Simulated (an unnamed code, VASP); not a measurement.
Two plane-wave programs on YMgAlC6N6

```
Y Mg Al C N
1.0
     0.00000    5.63368    5.63368
     5.63368    0.00000    5.63368
     5.63368    5.63368    0.00000
Y Mg Al C N
1 1 1 6 6
Direct
  0.50000 0.50000 0.50000
  0.75000 0.75000 0.75000
  0.00000 0.00000 0.00000
  0.81395 0.18605 0.18605
  0.18605 0.18605 0.81395
  0.81395 0.18605 0.81395
  0.18605 0.81395 0.81395
  0.81395 0.81395 0.18605
  0.18605 0.81395 0.18605
  0.71040 0.28960 0.28960
  0.28960 0.28960 0.71040
  0.71040 0.28960 0.71040
  0.28960 0.71040 0.71040
  0.71040 0.71040 0.28960
  0.28960 0.71040 0.28960
```

Alike in both runs: functional PBE; k mesh 4 × 4 × 4; occupations gaussian, width 0.1 eV; no spin polarisation.

The unnamed code relaxed the structure, and its values are those at the end. VASP's run is a single point on that final structure, the one shown.

|  | VASP | unnamed code |
| --- | --- | --- |
| version | VASP 6.6.1 | unnamed code |
| potentials or method | VASP PAW PBE potentials, release 64 (Y_sv, Mg, Al, C, N) | scalar-relativistic, plane waves, PAW |
| plane-wave cutoff (eV) | 520 | 420 |
| valence electrons in the cell | 70 | 78 |

```csv
,VASP,unnamed code,unnamed code less VASP
gap on the k mesh at the Fermi level (eV),0.44,0.43,-0.005
least direct gap on the mesh (eV),0.47,0.47,-0.005
pressure (GPa),0.5,0.2,-0.32
rms of the force components (eV/Å),0.210,0.009,-0.2013
```

One of these differences is far larger than is usual between the two programs; its cause wasn't traced. With one functional, cell and mesh, what is left measures potentials, basis and numerics. VASP's potentials hold 70 valence electrons a cell and the unnamed code's 78, so a difference there can come from the potentials and not from the codes.

Noted on VASP's run: the standard files for N, O and F lose accuracy on very short bonds.

Time and hardware:

- unnamed code: 118 s of wall time on 1 thread of an Arm Neoverse V1, started by `dft run input.yaml --threads 1 --pin off --max-ram 2560MiB --backend cpu --events-out ev --progress --plain --runs-dir out`.

Each time is that of a single run on a host shared with other jobs, which can slow it. The unnamed code's time covers its whole relaxation, of 8 steps. The unnamed code was a development build. These times show the scale of the cost.
